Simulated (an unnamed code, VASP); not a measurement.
One calculation of LiSb2P2, two programs

```
Li Sb P
1.0
     4.71992    0.00000    0.00000
    -2.35996    4.08757    0.00000
     0.00000    0.00000    6.26837
Li Sb P
1 2 2
Cartesian
  0.0000 0.0000 0.0000
  0.0000 2.7250 1.7705
  2.3600 1.3625 4.4979
  0.0000 2.7250 4.6138
  2.3600 1.3625 1.6546
```

Change from the starting cell: species swapped into the CaAl2Ge2 type (P-3m1, No. 164).

Alike in both runs: functional PBE; k mesh 6 × 6 × 2; occupations gaussian, width 0.1 eV; no spin polarisation.

The unnamed code relaxed the structure, and its values are those at the end. VASP's run is a single point on that final structure, the one shown.

|  | VASP | unnamed code |
| --- | --- | --- |
| version | VASP 6.6.1 | unnamed code |
| potentials or method | VASP PAW PBE potentials, release 64 (Li_sv, Sb, P) | scalar-relativistic, plane waves, PAW |
| plane-wave cutoff (eV) | 520 | 420 |
| valence electrons in the cell | 23 | 43 |

|  | VASP | unnamed code | unnamed code less VASP |
| --- | --- | --- | --- |
| gap on the k mesh at the Fermi level (eV) | none | none | - |
| rms of the force components (eV/Å) | 0.004 | 0.006 | +0.0018 |

A gap of «none» marks a metal or a gap that the smearing closes. VASP's potentials hold 23 valence electrons a cell and the unnamed code's 43, so a difference there can come from the potentials and not from the codes.

The k mesh is coarse, so the values compare programs but aren't converged. Neither program's run includes spin-orbit coupling. Noted on VASP's run: the cutoff is under 1.25 times that of the potentials, so the pressure is a little rough.

How long it took:

- unnamed code: 43 s of wall time on 1 thread of an Arm Neoverse V1, started by `dft run input.yaml --threads 1 --pin off --max-ram 2048MiB --backend cpu --events-out ev --progress --plain --runs-dir out`.

Each time is that of a single run on a shared host, so it is rough. The unnamed code's time covers its whole relaxation, of 9 steps. The unnamed code was a development build. These times show the scale of the cost.
